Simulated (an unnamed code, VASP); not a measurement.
SnO2: VASP beside the unnamed code

```xyz
6
Lattice="-2.0055 2.0055 5.1227 2.0055 -2.0055 5.1227 2.0055 2.0055 -5.1227" Properties=species:S:1:pos:R:3 pbc="T T T"
Sn    0.0000    2.0055    2.5614
Sn    0.0000    0.0000    0.0000
O     0.0000   -0.8700    7.2965
O     0.0000    2.0055    4.6404
O     0.0000    0.0000    2.0790
O     0.0000    2.0055    0.4824
```

Alike in both runs: task single point; functional PBEsol; k mesh 10 × 10 × 10; occupations gaussian, width 0.05 eV; no spin polarisation.

```csv
,VASP,unnamed code
version,VASP 6.6.1,unnamed code
potentials or method,"VASP PAW PBE potentials, release 64 (Sn_d, O)","scalar-relativistic, plane waves, PAW"
plane-wave cutoff (eV),520,420
valence electrons in the cell,52,52
```

The unnamed code gave:

* gap on the k mesh at the Fermi level (eV): none
* pressure (GPa): -0.7
* traceless stress, the component that is largest in VASP (GPa): -2.83
* rms of the force components (eV/Å): 1.469

Problem. Estimate VASP's values.

Solution. gap on the k mesh at the Fermi level (eV): none; pressure (GPa): -0.1; traceless stress, the component that is largest in VASP (GPa): -2.81; rms of the force components (eV/Å): 1.460.

VASP's potentials were made for PBE, not for PBEsol, and the unnamed code warns of the same on its side. Atom by atom the forces differ by 0.026 eV/Å (rms over components). A gap of «none» marks a metal or a gap that the smearing closes.

How long it took:

|  | VASP | unnamed code |
| --- | --- | --- |
| wall time | not given | 126 s |
| run on | 1 core | 2 threads |
| processor | AMD EPYC 9R45 (Zen 5) | Arm Neoverse N1 |
| launch command | `mpirun -np 1 vasp_std > vasp.out` | `dft run input.yaml --threads 2 --pin off --max-ram 4096MiB --backend cpu --events-out ev --progress --plain --runs-dir out` |

Each run was timed once on a host shared with other jobs, which can slow it. A time includes anything else that the run computed. The unnamed code was a development build. These times show the scale of the cost.
